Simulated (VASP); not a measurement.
Al2O3, 10 atoms in the cell. It takes space group Pm (No. 6, monoclinic). The conventional cell has a = 4.629 Å, b = 2.995 Å, c = 9.678 Å, α = 90.00°, β = 96.87°, γ = 90.00°. Al (site symmetry m) has 4 O at 1.79 to 1.80 Å within 2.4 Å. Al (site symmetry m) has 4 O at 1.67 to 1.80 Å within 2.2 Å. Al (site symmetry m) has 4 O at 1.67 to 1.80 Å within 2.2 Å. Al (site symmetry m) has 4 O at 1.67 to 1.80 Å within 2.2 Å. Within 2.4 Å of O (site symmetry m) lie 3 Al at 1.79 to 1.80 Å. O (site symmetry m) has 2 Al at 1.67 Å within 2.2 Å. Within 2.4 Å of O (site symmetry m) lie 3 Al at 1.79 to 1.80 Å. O (site symmetry m) has 3 Al at 1.79 to 1.80 Å within 2.4 Å.  This cell differs from its parent crystal: the part above a cut slid along it.

```yaml
Program: VASP 6.6.1
Task: single point
Functional: r2SCAN
Potentials_or_basis: VASP PAW PBE potentials, release 64 (Al, O)
Cutoff: 660 eV
k_mesh: 7 × 5 × 3
Occupations: gaussian, width 0.05 eV
Spin: no spin polarisation
Dipole_correction: no
Further_INCAR_settings: ALGO = Normal; EDIFF = 1e-06; NBANDS = 35
```

Potentials or basis: VASP PAW PBE potentials, release 64 (Al, O).

Run with:

```console
$ cat potpaw_PBE.64/Al/POTCAR potpaw_PBE.64/O/POTCAR > POTCAR
$ cp INCAR.step1 INCAR
$ mpirun -np 1 vasp_std > vasp.out
$ cp INCAR.step2 INCAR
$ mpirun -np 1 vasp_std > vasp.out
```

Hardware: 1 thread of Oxide Virtual Turin-like Processor, on a shared host.

**Question.** How long does it take, and how much memory?

**Answer.** Wall time 16 min on 1 thread of Oxide Virtual Turin-like Processor (shared host), peak memory 0.38 GiB. Counts: k points 32.
